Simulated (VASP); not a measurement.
# Ti2NO (P4/mmm) in VASP: relaxation of cell and atoms with PBE

Aim: the relaxation of cell and atoms of Ti2NO with PBE.

All numbers are computed with VASP 6.6.1; they aren't measurements. Logs are shortened: lines on timing, memory, paths and dates and some standing lists are left out, and cuts for length are marked.

## (1) The cell of the first run

Symmetry: P4/mmm, No. 123, tetragonal system. The conventional cell has a = 3.019 Å, b = 3.019 Å, c = 4.251 Å, α = 90.00°, β = 90.00°, γ = 90.00°. Within 2.8 Å of Ti (site symmetry 4/mmm) lie 2 N at 2.13 Å and 4 O at 2.13 Å. Ti (site symmetry 4/mmm) has 2 O at 2.13 Å and 4 N at 2.13 Å within 2.8 Å. N (site symmetry 4/mmm) has 6 Ti at 2.13 Å within 2.8 Å. O (site symmetry 4/mmm) has 6 Ti at 2.13 Å within 2.8 Å.

## (2) Relaxation of cell and atoms, PBE

The input, INCAR:

```
SYSTEM = Ti2NO
PREC     = Accurate       ! precision mode
ENCUT    = 600            ! plane-wave cutoff, eV
EDIFF    = 1E-7           ! SCF threshold, eV
ISMEAR   = 0              ! smearing method
SIGMA    = 0.1            ! smearing width, eV
LREAL    = .False.        ! projectors in reciprocal space
LASPH    = .True.         ! aspherical terms in the spheres
NELM     = 120            ! most SCF steps
ALGO     = Normal         ! electronic algorithm
ISIF     = 3              ! what is computed and relaxed
LWAVE    = .False.        ! write WAVECAR
LCHARG   = .False.        ! write CHGCAR
GGA      = PE             ! functional
IBRION   = 2              ! ionic algorithm
NSW      = 100            ! ionic steps
EDIFFG   = -0.01          ! ionic threshold
GGA_COMPAT= .False.      
NELMIN   = 4
```

The input, KPOINTS:

```
regular mesh
0
Gamma
  16 16 12
  0 0 0
```

The input, POSCAR:

```
Ti2NO
1.0
    3.0185151805      0.0000000000      0.0000000000
    0.0000000000      3.0185151805      0.0000000000
    0.0000000000      0.0000000000      4.2510464058
Ti N O
2 1 1
Direct
    0.0000000000      0.0000000000      0.0000000000
    0.5000000000      0.5000000000      0.5000000000
    0.0000000000      0.0000000000      0.5000000000
    0.5000000000      0.5000000000      0.0000000000
```

Potentials or basis: VASP PAW PBE potentials, release 64 (Ti_sv, N, O).

Started as:

```sh
> cat potpaw_PBE.64/Ti_sv/POTCAR potpaw_PBE.64/N/POTCAR potpaw_PBE.64/O/POTCAR > POTCAR
> mpirun -np 1 vasp_std > vasp.out
```

OUTCAR:

```text
SYSTEM = Ti2NO
   PREC = Accurate
   ENCUT = 600
   EDIFF = 1E-7
   ISMEAR = 0
   LREAL = .False.
   LASPH = .True.
   NELM = 120
   ISIF = 3
   GGA = PE
   IBRION = 2
   NSW = 100
   EDIFFG = -0.01
   NELMIN = 4

 ion  position               nearest neighbor table
   1  0.000  0.000  0.000-   3 2.13   3 2.13   4 2.13   4 2.13   4 2.13   4 2.13
   2  0.500  0.500  0.500-   4 2.13   4 2.13   3 2.13   3 2.13   3 2.13   3 2.13
   3  0.000  0.000  0.500-   1 2.13   1 2.13   2 2.13   2 2.13   2 2.13   2 2.13
   4  0.500  0.500  0.000-   2 2.13   2 2.13   1 2.13   1 2.13   1 2.13   1 2.13

  LATTYP: Found a simple tetragonal cell.
 ALAT       =     3.0185151805
 C/A-ratio  =     1.4083236796

  Lattice vectors:

 A1 = (   3.0185151805,   0.0000000000,   0.0000000000)
 A2 = (   0.0000000000,   3.0185151805,   0.0000000000)
 A3 = (   0.0000000000,   0.0000000000,   4.2510464058)

Analysis of symmetry for initial positions (statically):
=====================================================================
 Subroutine PRICEL returns:
 Original cell was already a primitive cell.

 Routine SETGRP: Setting up the symmetry group for a
 simple tetragonal supercell.

 Subroutine GETGRP returns: Found 16 space group operations
 (whereof 16 operations were pure point group operations)
 out of a pool of 16 trial point group operations.

The static configuration has the point symmetry D_4h.

Analysis of symmetry for dynamics (positions and initial velocities):
=====================================================================
 Subroutine PRICEL returns:
 Original cell was already a primitive cell.

 Routine SETGRP: Setting up the symmetry group for a
 simple tetragonal supercell.

 Subroutine GETGRP returns: Found 16 space group operations
 (whereof 16 operations were pure point group operations)
 out of a pool of 16 trial point group operations.

The dynamic configuration has the point symmetry D_4h.

 Subroutine INISYM returns: Found 16 space group operations
 (whereof 16 operations are pure point group operations),
 and found     1 'primitive' translations

----------------------------------------------------------------------------------------

                                     Primitive cell

  volume of cell :      38.7331

  direct lattice vectors                    reciprocal lattice vectors
     3.018515181  0.000000000  0.000000000     0.331288710  0.000000000  0.000000000
[... 99 lines left out ...]
   TEBEG  =    0.0;   TEEND  =   0.0 temperature during run
   PSTRESS=    0.0 pullay stress
   NELECT =      35.0000    total number of electrons
   NUPDOWN=      -1.0000    fix difference up-down
   EMIN   =  10.00;   EMAX   =-10.00  energy-range for DOS
   EFERMI =   0.00;   METHOD = LEGACY
   ISMEAR =     0;   SIGMA  =   0.10  broadening in eV -4-tet -1-fermi 0-gaus
   EFERMI_NEDOS =   21; number of points for ismear=-14 and -15
   IALGO  =     38    algorithm
   IMIX   =      4    mixing-type and parameters
     AMIX     =   0.40;   BMIX     =  1.00
     AMIX_MAG =   1.60;   BMIX_MAG =  1.00
  volume/ion in A,a.u.               =       9.68        65.35
  Fermi-wavevector in a.u.,A,eV,Ry     =   1.582717  2.990902 34.082509  2.504994
  Thomas-Fermi vector in A             =   2.682598
   LORBIT       =      0    0 simple, 1 ext, 2 COOP (PROOUT), +10 PAW based schemes
   GGA     = PE    functional components
   LHFCALC =     F    Hartree Fock is set to
   AEXX    =    0.0000 exact exchange contribution
   IVDW    =     0    specifies the selected vdW correction
   LEPSILON=     F    determine dielectric tensor
   LRPA    =     F    only Hartree local field effects (RPA)
 conjugate gradient relaxation of ions
 non-spin polarized calculation
 Gauss-broadening in eV      SIGMA  =   0.10
  energy-cutoff  :      600.00
  volume of cell :       38.73
 maximum number of plane-waves:      1312
   NGX = 13   NGY = 13   NGZ = 17

--------------------------------------- Ionic step        1  -------------------------------------------

 number of electron      35.0000006 magnetization

 Free energy of the ion-electron system (eV)
  ---------------------------------------------------
  ext. energy  EPLUGINS =         0.00000000
  ---------------------------------------------------
  free energy    TOTEN  =       -37.11791271 eV

  energy without entropy =      -37.10641356  energy(sigma->0) =      -37.11216313

------------------------ aborting loop because EDIFF is reached ----------------------------------------

  FORCE on cell =-STRESS in cart. coord.  units (eV):
  Direction    XX          YY          ZZ          XY          YZ          ZX
  --------------------------------------------------------------------------------------
  -------------------------------------------------------------------------------------
  Total       -0.0571793     -0.0571793      0.3845784      0.0000000      0.0000000      0.0000000
  in kB       -2.3651932     -2.3651932     15.9079001      0.0000000      0.0000000      0.0000000
  external PRESSURE =       3.7258379 kB  Pullay stress =       0.0000000 kB
[... 139 lines left out ...]
--------------------------------------- Ionic step        5  -------------------------------------------

 number of electron      35.0000005 magnetization

 Free energy of the ion-electron system (eV)
  ---------------------------------------------------
  ext. energy  EPLUGINS =         0.00000000
  ---------------------------------------------------
  free energy    TOTEN  =       -37.11858348 eV

  energy without entropy =      -37.10694539  energy(sigma->0) =      -37.11276443

 E-fermi :  11.6296     XC(G=0): -12.8822

 val. band max:       11.6282024086   @ k =   0.5000   0.3125   0.4167
 cond. band min:      11.6332106436   @ k =   0.5000   0.4375   0.5000
 fundamental gap:      0.0050082350
 Fermi energy:        11.6295996258

 k-point     1 :       0.0000    0.0000    0.0000
  band No.  band energies     occupation
      1     -46.3944      2.00000
      2     -46.2532      2.00000
      3     -22.9180      2.00000
      4     -22.6219      2.00000
      5     -22.6219      2.00000
      6     -22.4007      2.00000
[... 565 lines left out ...]
     20      13.0160      0.00000
     21      13.0803      0.00000

 [... further k-points ...]

------------------------ aborting loop because EDIFF is reached ----------------------------------------

  FORCE on cell =-STRESS in cart. coord.  units (eV):
  Direction    XX          YY          ZZ          XY          YZ          ZX
  --------------------------------------------------------------------------------------
  -------------------------------------------------------------------------------------
  Total       -0.0002649     -0.0002649     -0.0003553      0.0000000     -0.0000000      0.0000000
  in kB       -0.0109426     -0.0109426     -0.0146743      0.0000000     -0.0000000      0.0000000
  external PRESSURE =      -0.0121865 kB  Pullay stress =       0.0000000 kB
[... 19 lines left out ...]
  FREE ENERGIE OF THE ION-ELECTRON SYSTEM (eV)
  ---------------------------------------------------
  free  energy   TOTEN  =       -37.1185834806 eV

  energy  without entropy=      -37.1069453892  energy(sigma->0) =      -37.11276443

 reached required accuracy - stopping structural energy minimisation
```

OSZICAR:

```text
N       E                     dE             d eps       ncg     rms          rms(c)
DAV:   1     0.460164545898E+03    0.46016E+03   -0.19778E+04 13238   0.227E+03
DAV:   2     0.249854789225E+02   -0.43518E+03   -0.42670E+03 13401   0.604E+02
DAV:   3    -0.421804861969E+02   -0.67166E+02   -0.65955E+02 23098   0.203E+02
[... 54 lines left out ...]
DAV:   5    -0.371185823215E+02    0.25816E-05   -0.32082E-05 19855   0.683E-02    0.831E-03
DAV:   6    -0.371185833649E+02   -0.10434E-05   -0.36865E-06 19101   0.180E-02    0.423E-03
DAV:   7    -0.371185836784E+02   -0.31355E-06   -0.18570E-06 22916   0.756E-03    0.194E-03
DAV:   8    -0.371185835528E+02    0.12566E-06   -0.13759E-07 10475   0.344E-03    0.442E-04
DAV:   9    -0.371185834806E+02    0.72190E-07   -0.52170E-08  8395   0.209E-03
   5 F= -.37118583E+02 E0= -.37112764E+02  d E =-.263026E-04
```

CONTCAR:

```text
Ti2NO
   1.00000000000000
     3.0158265269157623    0.0000000000000000    0.0000000000000000
     0.0000000000000000    3.0158265269157623    0.0000000000000000
    -0.0000000000000000    0.0000000000000000    4.2648528511764070
  Ti              N               O
     2     1     1
Direct
     0.0000000000000000    0.0000000000000000    0.0000000000000000
     0.5000000000000000    0.5000000000000000    0.5000000000000000
     0.0000000000000000    0.0000000000000000    0.5000000000000000
     0.5000000000000000    0.5000000000000000    0.0000000000000000

  0.00000000E+00  0.00000000E+00  0.00000000E+00
  0.00000000E+00  0.00000000E+00  0.00000000E+00
  0.00000000E+00  0.00000000E+00  0.00000000E+00
  0.00000000E+00  0.00000000E+00  0.00000000E+00
```

Wall time 6.2 min (1 thread of Intel Xeon 6975P-C (Granite Rapids), shared host); peak memory 0.41 GiB.

Results:

| Quantity | Value |
| --- | --- |
| Free energy | -37.1186 eV |
| Relaxed volume | 9.70 Å³/atom |
| Relaxed cell | a = 3.016 Å, b = 3.016 Å, c = 4.265 Å, α = 90.00°, β = 90.00°, γ = 90.00° |
| Space group after relaxing (to 0.1 Å) | P4/mmm (No. 123) |
| Energy gained by relaxing | 0.2 meV/atom |
| Ionic steps | 5 |
| Pressure after relaxing | 0.0 GPa |
| Band gap on the k mesh | zero (an odd number of electrons rules out a gap without spin polarisation) |

Step by step:
```
step  energy change (eV)  largest force (eV/Å)  pressure (GPa)  volume (Å³)
   1              0.0000                0.0000            0.37        38.73
   2             -0.0005                0.0000           -0.44        38.86
   3             -0.0006                0.0000           -0.21        38.82
   4             -0.0007                0.0000            0.18        38.76
   5             -0.0007                0.0000            0.00        38.79
```

Final structure:
```
CELL_PARAMETERS angstrom
3.01583 0.00000 0.00000
0.00000 3.01583 0.00000
0.00000 0.00000 4.26485
ATOMIC_POSITIONS crystal
Ti 0.00000 0.00000 0.00000
Ti 0.50000 0.50000 0.50000
N 0.00000 0.00000 0.50000
O 0.50000 0.50000 0.00000
```

Caveat: an odd number of electrons without spin polarisation forces a metal; a magnetic or distorted state may lie lower.
